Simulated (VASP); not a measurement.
SiMo6, 7 atoms in the cell. The structure is cubic, space group Pm-3m (No. 221). The conventional cell has a = 4.907 Å, b = 4.907 Å, c = 4.907 Å, α = 90.00°, β = 90.00°, γ = 90.00°. Within 4.7 Å of Si (site symmetry m-3m) lie 24 Mo at 3.62 Å. Within 2.7 Å of Mo (site symmetry 4mm) lie 5 Mo at 2.03 Å. The cell was generated, and may not be a known phase.

```yaml
Program: VASP 6.6.1
Task: single point
Functional: PBE
Potentials_or_basis: VASP PAW PBE potentials, release 64 (Si, Mo_sv)
Cutoff: 500 eV
k_mesh: 4 × 4 × 4
Occupations: gaussian, width 0.1 eV
Spin: no spin polarisation
Dipole_correction: no
Further_INCAR_settings: ALGO = Normal; EDIFF = 1e-06; NBANDS = 53
```

Potentials or basis: VASP PAW PBE potentials, release 64 (Si, Mo_sv).

Command:

```console
$ cat potpaw_PBE.64/Si/POTCAR potpaw_PBE.64/Mo_sv/POTCAR > POTCAR
$ mpirun -np 1 vasp_std > vasp.out
```

Hardware: 1 thread of Intel Xeon 8481C (shared host).

Task: How long does it take, and how much memory?

Result: Wall time 54 s on 1 thread of Intel Xeon 8481C, with other jobs on the host, peak memory 0.22 GiB. Counts: scf iterations 13, k points 10.
